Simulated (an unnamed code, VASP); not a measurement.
**Two plane-wave programs on Ru**

```xyz
1
Lattice="0.0000 1.8737 1.8737 1.8737 0.0000 1.8737 1.8737 1.8737 0.0000" Properties=species:S:1:pos:R:3 pbc="T T T"
Ru    0.0000    0.0000    0.0000
```

Alike in both runs: functional LDA; k mesh 14 × 14 × 14; occupations fermi-dirac, width 0.1 eV; no spin polarisation.

The unnamed code relaxed the structure, and its values are those at the end. VASP's run is a single point on that final structure, the one shown.

|  | VASP | unnamed code |
| --- | --- | --- |
| version | VASP 6.6.1 | unnamed code |
| potentials or method | VASP PAW LDA potentials, release 64 (Ru_pv), cutoff 520 eV | plane waves (420 eV) with PAW, scalar-relativistic |
| valence electrons in the cell | 14 | 16 |

```tsv
	VASP	unnamed code	unnamed code less VASP
pressure (GPa)	1.0	0.0	-0.98
```

LDA's correlation is that of Perdew and Zunger in VASP and of Perdew and Wang (1992) in the unnamed code. VASP's potentials hold 14 valence electrons a cell and the unnamed code's 16, so a difference there can come from the potentials and not from the codes.

Time and hardware:

|  | unnamed code | VASP |
| --- | --- | --- |
| wall time | 2.2 s | not given |
| run on | 2 threads | 1 core |
| processor | Arm Neoverse V2 | Intel Xeon 6975P-C (Granite Rapids) |
| launch command | not recorded | `mpirun -np 1 vasp_std > vasp.out` |

Each time is that of a single run on a shared host, so it is rough. The unnamed code's time covers its whole relaxation, of 5 steps. The unnamed code was a development build. These times show the scale of the cost.
